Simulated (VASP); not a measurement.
# ScIn2Sb3 in VASP: notebook

The runs below take ScIn2Sb3 through single point, with PBE.

All numbers are computed with VASP 6.6.1; they aren't measurements. Logs are shortened: lines on timing, memory, paths and dates and some standing lists are left out, and cuts for length are marked.

### Step 1. The cell of the first run

Symmetry: P-6m2, No. 187, hexagonal system. The conventional cell has a = 6.149 Å, b = 6.149 Å, c = 6.059 Å, α = 90.00°, β = 90.00°, γ = 120.00°. Sc (site symmetry -6m2) has 6 Sb at 3.07 Å within 4.0 Å. In (site symmetry -6m2) has 6 Sb at 3.51 Å and 3 In at 3.55 Å and 6 Sc at 4.67 Å within 4.7 Å. In (site symmetry -6m2) has 6 Sb at 3.51 Å and 3 In at 3.55 Å and 6 Sc at 4.67 Å within 4.7 Å. Sb (site symmetry mm2) has 4 Sb at 3.06 to 3.09 Å and 2 Sc at 3.07 Å and 4 In at 3.51 Å within 4.0 Å.

The cell was generated, and may not be a known phase.

### Step 2. Single point, PBE

Input file INCAR:

```
ALGO     = Normal         # electronic algorithm
EDIFF    = 1E-6           # SCF threshold, eV
ENCUT    = 500            # plane-wave cutoff, eV
GGA      = PE             # functional
GGA_COMPAT= F            
ISIF     = 2              # what is computed and relaxed
ISMEAR   = 0              # smearing method
LASPH    = T              # aspherical terms in the spheres
LCHARG   = F              # write CHGCAR
LREAL    = F              # projectors in reciprocal space
LWAVE    = F              # write WAVECAR
NBANDS   = 35             # bands
NELM     = 120            # most SCF steps
PREC     = Accurate       # precision mode
SIGMA    = 0.2            # smearing width, eV
```

Input file KPOINTS:

```
k-points
0
Gamma
  4 4 3
```

Input file POSCAR:

```
ScIn2Sb3
1.0
    6.1491363341      0.0000000000      0.0000000000
   -3.0745681670      5.3253082766      0.0000000000
    0.0000000000      0.0000000000      6.0594780564
Sc In Sb
1 2 3
Direct
    0.0000000000      0.0000000000      0.0000000000
    0.6666666667      0.3333333333      0.5000000000
    0.3333333333      0.6666666667      0.5000000000
    0.4993573656      0.5006426344      0.0000000000
    0.4993573656     -0.0012852688      0.0000000000
    1.0012852688      0.5006426344      0.0000000000
```

Potentials or basis: VASP PAW PBE potentials, release 64 (Sc_sv, In_d, Sb).

Started as:

```sh
$ cat potpaw_PBE.64/Sc_sv/POTCAR potpaw_PBE.64/In_d/POTCAR potpaw_PBE.64/Sb/POTCAR > POTCAR
$ mpirun -np 1 vasp_std > vasp.out
```

OUTCAR:

```text
EDIFF = 1E-6
   ENCUT = 500
   GGA = PE
   ISIF = 2
   ISMEAR = 0
   LASPH = T
   LREAL = F
   NELM = 120
   PREC = Accurate

 ion  position               nearest neighbor table
   1  0.000  0.000  0.000-   6 3.07   6 3.07   4 3.07   4 3.07   5 3.07   5 3.07
   2  0.667  0.333  0.500-   5 3.51   5 3.51   6 3.51   6 3.51   4 3.51   4 3.51   3 3.55   3 3.55
                             3 3.55
   3  0.333  0.667  0.500-   5 3.51   5 3.51   6 3.51   6 3.51   4 3.51   4 3.51   2 3.55   2 3.55
                             2 3.55
   4  0.499  0.501  0.000-   5 3.06   6 3.06   1 3.07   1 3.07   5 3.09   6 3.09   3 3.51   3 3.51
                             2 3.51   2 3.51
   5  0.499  0.999  0.000-   4 3.06   6 3.06   1 3.07   1 3.07   4 3.09   6 3.09   3 3.51   3 3.51
                             2 3.51   2 3.51
   6  0.001  0.501  0.000-   5 3.06   4 3.06   1 3.07   1 3.07   5 3.09   4 3.09   3 3.51   3 3.51
                             2 3.51   2 3.51

  LATTYP: Found a hexagonal cell.
 ALAT       =     6.1491363341
 C/A-ratio  =     0.9854193707

  Lattice vectors:

 A1 = (   6.1491363341,   0.0000000000,   0.0000000000)
 A2 = (  -3.0745681670,   5.3253082766,   0.0000000000)
 A3 = (   0.0000000000,   0.0000000000,   6.0594780564)

Analysis of symmetry for initial positions (statically):
=====================================================================
 Subroutine PRICEL returns:
 Original cell was already a primitive cell.

 Routine SETGRP: Setting up the symmetry group for a
 hexagonal supercell.

 Subroutine GETGRP returns: Found 12 space group operations
 (whereof 12 operations were pure point group operations)
 out of a pool of 24 trial point group operations.

The static configuration has the point symmetry D_3h.

Analysis of symmetry for dynamics (positions and initial velocities):
=====================================================================
 Subroutine PRICEL returns:
 Original cell was already a primitive cell.

 Routine SETGRP: Setting up the symmetry group for a
 hexagonal supercell.

 Subroutine GETGRP returns: Found 12 space group operations
 (whereof 12 operations were pure point group operations)
 out of a pool of 24 trial point group operations.

The dynamic configuration has the point symmetry D_3h.

 Subroutine INISYM returns: Found 12 space group operations
 (whereof 12 operations are pure point group operations),
 and found     1 'primitive' translations

----------------------------------------------------------------------------------------

                                     Primitive cell

  volume of cell :     198.4240

  direct lattice vectors                    reciprocal lattice vectors
     6.149136334  0.000000000  0.000000000     0.162624464  0.093891278  0.000000000
    -3.074568167  5.325308277  0.000000000     0.000000000  0.187782556  0.000000000
     0.000000000  0.000000000  6.059478056     0.000000000  0.000000000  0.165030716

  length of vectors
     6.149136334  6.149136334  6.059478056     0.187782556  0.187782556  0.165030716

  position of ions in fractional coordinates (direct lattice)
     0.000000000  0.000000000  0.000000000
     0.666666667  0.333333333  0.500000000
     0.333333333  0.666666667  0.500000000
     0.499357366  0.500642634  0.000000000
     0.499357366  0.998714731  0.000000000
     0.001285269  0.500642634  0.000000000

  ion indices of the primitive-cell ions
   primitive index   ion index
                 1           1
                 2           2
                 3           3
                 4           4
                 5           5
                 6           6

----------------------------------------------------------------------------------------

 KPOINTS: k-points

Automatic generation of k-mesh.
 Grid dimensions read from file:
 generate k-points for:    4    4    3

 Generating k-lattice:

  Cartesian coordinates                     Fractional coordinates (reciprocal lattice)
     0.040656116  0.023472820  0.000000000     0.250000000  0.000000000  0.000000000
     0.000000000  0.046945639  0.000000000     0.000000000  0.250000000  0.000000000
     0.000000000  0.000000000  0.055010239     0.000000000  0.000000000  0.333333333

  Length of vectors
     0.046945639  0.046945639  0.055010239

  Shift w.r.t. Gamma in fractional coordinates (k-lattice)
     0.000000000  0.000000000  0.000000000

 Subroutine IBZKPT returns following result:
 ===========================================

 Found      8 irreducible k-points:

 Following reciprocal coordinates:
            Coordinates               Weight
  0.000000  0.000000  0.000000      1.000000
  0.250000 -0.000000  0.000000      6.000000
  0.500000 -0.000000  0.000000      3.000000
  0.250000  0.250000  0.000000      6.000000
  0.000000  0.000000  0.333333      2.000000
  0.250000 -0.000000  0.333333     12.000000
  0.500000 -0.000000  0.333333      6.000000
  0.250000  0.250000  0.333333     12.000000
   k-points           NKPTS =      8   k-points in BZ     NKDIM =      8   number of bands    NBANDS=     35
   number of dos      NEDOS =    301   number of ions     NIONS =      6
   total plane-waves  NPLWV = 110592
   dimension x,y,z NGX =    48 NGY =   48 NGZ =   48
   dimension x,y,z NGXF=    96 NGYF=   96 NGZF=   96
   ions per type =               1   2   3
   NGX,Y,Z   is equivalent  to a cutoff of  12.98, 12.98, 13.17 a.u.
   NGXF,Y,Z  is equivalent  to a cutoff of  25.95, 25.95, 26.34 a.u.
 SYSTEM =  unknown system
   PREC   = accura    normal or accurate (medium, high low for compatibility)
   ISTART =      0    job   : 0-new  1-cont  2-samecut
   ICHARG =      2    charge: 1-file 2-atom 10-const
   ISPIN  =      1    spin polarized calculation?
   LNONCOLLINEAR =      F non collinear calculations
   LSORBIT =      F    spin-orbit coupling
   LASPH  =      T    aspherical Exc in radial PAW
   ENCUT  =  500.0 eV  36.75 Ry    6.06 a.u.  11.21 11.21 11.05*2*pi/ulx,y,z
   NELM   =    120;   NELMIN=  2; NELMDL= -5     # of ELM steps
   EDIFF  = 0.1E-05   stopping-criterion for ELM
   LREAL  =      F    real-space projection
   EDIFFG = 0.1E-04   stopping-criterion for IOM
   NSW    =      0    number of steps for IOM
   IBRION =     -1    ionic relax: 0-MD 1-quasi-New 2-CG
   NFREE  =      0    steps in history (QN), initial steepest desc. (CG)
   ISIF   =      2    stress and relaxation
   ISYM   =      2    0-nonsym 1-usesym 2-fastsym
   POTIM  = 0.5000    time-step for ionic-motion
   TEBEG  =    0.0;   TEEND  =   0.0 temperature during run
   PSTRESS=    0.0 pullay stress
   NELECT =      52.0000    total number of electrons
   NUPDOWN=      -1.0000    fix difference up-down
   EMIN   =  10.00;   EMAX   =-10.00  energy-range for DOS
   EFERMI =   0.00;   METHOD = LEGACY
   ISMEAR =     0;   SIGMA  =   0.20  broadening in eV -4-tet -1-fermi 0-gaus
   EFERMI_NEDOS =   21; number of points for ismear=-14 and -15
   IALGO  =     38    algorithm
   IMIX   =      4    mixing-type and parameters
     AMIX     =   0.40;   BMIX     =  1.00
     AMIX_MAG =   1.60;   BMIX_MAG =  1.00
  volume/ion in A,a.u.               =      33.07       223.17
  Fermi-wavevector in a.u.,A,eV,Ry     =   1.047638  1.979749 14.933012  1.097545
  Thomas-Fermi vector in A             =   2.182526
   LORBIT       =      0    0 simple, 1 ext, 2 COOP (PROOUT), +10 PAW based schemes
   GGA     = PE    functional components
   LHFCALC =     F    Hartree Fock is set to
   AEXX    =    0.0000 exact exchange contribution
   IVDW    =     0    specifies the selected vdW correction
   LEPSILON=     F    determine dielectric tensor
   LRPA    =     F    only Hartree local field effects (RPA)
 non-spin polarized calculation
 Gauss-broadening in eV      SIGMA  =   0.20
  energy-cutoff  :      500.00
  volume of cell :      198.42
 maximum number of plane-waves:      5051
 NGX is ok and might be reduce to    48

 number of electron      52.0000004 magnetization

 Free energy of the ion-electron system (eV)
  ---------------------------------------------------
  ext. energy  EPLUGINS =         0.00000000
  ---------------------------------------------------
  free energy    TOTEN  =       -23.51323875 eV

  energy without entropy =      -23.46064223  energy(sigma->0) =      -23.48694049

 E-fermi :   5.3597     XC(G=0):  -8.8925

 val. band max:        5.3326582893   @ k =   0.5000  -0.0000   0.0000
 cond. band min:       5.4316695137   @ k =   0.5000  -0.0000   0.0000
 fundamental gap:      0.0990112243
 Fermi energy:         5.3596877842

 k-point     1 :       0.0000    0.0000    0.0000
  band No.  band energies     occupation
      1     -45.4804      2.00000
      2     -24.2369      2.00000
      3     -24.0402      2.00000
      4     -24.0402      2.00000
      5      -9.1424      2.00000
      6      -9.1237      2.00000
[... 27 lines left out ...]
     34       6.6072      0.00000
     35       8.2981      0.00000

 k-point     2 :       0.2500   -0.0000    0.0000
  band No.  band energies     occupation
      1     -45.4804      2.00000
      2     -24.2368      2.00000
      3     -24.0401      2.00000
      4     -24.0400      2.00000
      5      -9.1443      2.00000
      6      -9.1418      2.00000
[... 27 lines left out ...]
     34       7.8194      0.00000
     35       7.9503      0.00000

 k-point     3 :       0.5000   -0.0000    0.0000
  band No.  band energies     occupation
      1     -45.4804      2.00000
      2     -24.2368      2.00000
      3     -24.0400      2.00000
      4     -24.0397      2.00000
      5      -9.1544      2.00000
      6      -9.1537      2.00000
[... 27 lines left out ...]
     34       7.6325      0.00000
     35       7.8817      0.00000

 k-point     4 :       0.2500    0.2500    0.0000
  band No.  band energies     occupation
      1     -45.4804      2.00000
      2     -24.2368      2.00000
      3     -24.0399      2.00000
      4     -24.0398      2.00000
      5      -9.1655      2.00000
      6      -9.1368      2.00000
[... 27 lines left out ...]
     34       8.0947      0.00000
     35       8.5199      0.00000

 k-point     5 :       0.0000    0.0000    0.3333
  band No.  band energies     occupation
      1     -45.4803      2.00000
      2     -24.2369      2.00000
      3     -24.0402      2.00000
      4     -24.0402      2.00000
      5      -9.1299      2.00000
      6      -9.1236      2.00000
[... 27 lines left out ...]
     34       8.2076      0.00000
     35       8.2409      0.00000

 k-point     6 :       0.2500   -0.0000    0.3333
  band No.  band energies     occupation
      1     -45.4804      2.00000
      2     -24.2369      2.00000
      3     -24.0401      2.00000
      4     -24.0400      2.00000
      5      -9.1417      2.00000
      6      -9.1413      2.00000
[... 27 lines left out ...]
     34       7.7454      0.00000
     35       7.9252      0.00000

 k-point     7 :       0.5000   -0.0000    0.3333
  band No.  band energies     occupation
      1     -45.4804      2.00000
      2     -24.2368      2.00000
      3     -24.0400      2.00000
      4     -24.0397      2.00000
      5      -9.1543      2.00000
      6      -9.1530      2.00000
[... 27 lines left out ...]
     34       8.0123      0.00000
     35       8.5511      0.00000

 k-point     8 :       0.2500    0.2500    0.3333
  band No.  band energies     occupation
      1     -45.4804      2.00000
      2     -24.2369      2.00000
      3     -24.0399      2.00000
      4     -24.0398      2.00000
      5      -9.1652      2.00000
      6      -9.1358      2.00000
[... 27 lines left out ...]
     34       7.7885      0.00000
     35       8.2063      0.00000

------------------------ aborting loop because EDIFF is reached ----------------------------------------

  FORCE on cell =-STRESS in cart. coord.  units (eV):
  Direction    XX          YY          ZZ          XY          YZ          ZX
  --------------------------------------------------------------------------------------
  -------------------------------------------------------------------------------------
  Total        0.9074177      0.9074177      0.1005583      0.0000000     -0.0000000      0.0000000
  in kB        7.3269587      7.3269587      0.8119595      0.0000000     -0.0000000      0.0000000
  external PRESSURE =       5.1552923 kB  Pullay stress =       0.0000000 kB

 VOLUME and BASIS-vectors are now :
 -----------------------------------------------------------------------------
  energy-cutoff  :      500.00
  volume of cell :      198.42
      direct lattice vectors                 reciprocal lattice vectors
     6.149136334  0.000000000  0.000000000     0.162624464  0.093891278  0.000000000
    -3.074568167  5.325308277  0.000000000     0.000000000  0.187782556  0.000000000
     0.000000000  0.000000000  6.059478056     0.000000000  0.000000000  0.165030716

 POSITION                                       TOTAL-FORCE (eV/Angst)
 -----------------------------------------------------------------------------------
      0.00000      0.00000      0.00000        -0.000000      0.000000     -0.000000
      3.07457      1.77510      3.02974        -0.000000      0.000000     -0.000000
     -0.00000      3.55021      3.02974        -0.000000      0.000000     -0.000000
      1.53136      2.66608      0.00000         0.062313     -0.035976     -0.000000
      0.00000      5.31846      0.00000         0.000000      0.071953      0.000000
     -1.53136      2.66608      0.00000        -0.062313     -0.035976     -0.000000
 -----------------------------------------------------------------------------------
    total drift:                                0.000000     -0.000000      0.000000

  FREE ENERGIE OF THE ION-ELECTRON SYSTEM (eV)
  ---------------------------------------------------
  free  energy   TOTEN  =       -23.5132387523 eV

  energy  without entropy=      -23.4606422349  energy(sigma->0) =      -23.48694049
```

Run time: 70 s. Hardware: 1 thread of Intel Xeon 8481C, shared host; peak memory 0.34 GiB.

Results:

* Free energy: -23.5132 eV
* Pressure: 0.5 GPa
* Largest force: 0.072 eV/Å
* Band gap on the k mesh: zero (bands 26 and 27 overlap by 0.95 eV)

Forces in eV/Å, atoms in the order of the input:
```
Sc   0.000  0.000  0.000
In   0.000  0.000  0.000
In   0.000  0.000  0.000
Sb   0.062 -0.036  0.000
Sb   0.000  0.072  0.000
Sb  -0.062 -0.036  0.000
```

Caveat: spin-orbit coupling is left out, which moves the levels of the heavy elements.

### Step 3. Single point, PBE

This run uses another cell than the first one, of 31.81 Å³/atom.

Input file INCAR:

```
SYSTEM = ScIn2Sb3
PREC = Accurate
ENCUT = 500
EDIFF = 1E-6
ISMEAR = 0
SIGMA = 0.2
LREAL = .FALSE.
LASPH = .TRUE.
NELM = 120
ALGO = Normal
ISIF = 2
LWAVE = .FALSE.
LCHARG = .FALSE.
GGA = PE
NBANDS = 35
GGA_COMPAT = .FALSE.
```

Input file KPOINTS:

```
regular mesh
0
G
  3 3 4
  0 0 0
```

Input file POSCAR:

```
ScIn2Sb3
1.0
    7.1514270066     -0.0000000031      0.0000000000
   -3.5757135007      6.1933174626      0.0000000000
    0.0000000000      0.0000000000      4.3095831135
Sc In Sb
1 2 3
Direct
    0.0000000000      0.0000000000      0.0000000000
    0.3333333333      0.6666666667      0.0000000000
    0.6666666667      0.3333333333      0.0000000000
    0.5000000000      0.0000000000      0.5000000000
    0.5000000000      0.5000000000      0.5000000000
    0.0000000000      0.5000000000      0.5000000000
```

Potentials or basis: VASP PAW PBE potentials, release 64 (Sc_sv, In_d, Sb).

Started as:

```sh
$ cat potpaw_PBE.64/Sc_sv/POTCAR potpaw_PBE.64/In_d/POTCAR potpaw_PBE.64/Sb/POTCAR > POTCAR
$ mpirun -np 1 vasp_std > vasp.out
```

Run time: 1.8 min. Hardware: 1 thread of Intel Xeon 8481C, shared host; peak memory 0.32 GiB.

It converged, with:

```yaml
Free_energy: -21.0874 eV
Pressure: 0.1 GPa
Band_gap_on_the_k_mesh: zero (bands 26 and 27 overlap by 0.80 eV)
```

Stress tensor (GPa, compression positive):
```
-0.11  0.00  0.00
 0.00 -0.11  0.00
 0.00  0.00  0.63
```

Levels at points of the mesh, in eV from the Fermi level:
```csv
k point,band 22,band 23,band 24,band 25,band 26,band 27,band 28,band 29,band 30,band 31
"(0.00, 0.00, 0.00)",-1.90,-1.23,0.24,0.24,0.31,0.31,0.41,0.61,0.61,1.05
"(0.00, 0.00, 0.50)",-3.57,-2.61,-2.61,0.28,0.28,0.52,0.62,0.62,0.73,0.73
```

Caveat: the k points lie up to 0.36 Å⁻¹ apart, too coarse for converged energies and pressures of a metal; spin-orbit coupling is left out, which moves the levels of the heavy elements.

The gap in the log of VASP goes by the Fermi energy; the results here count the filled bands.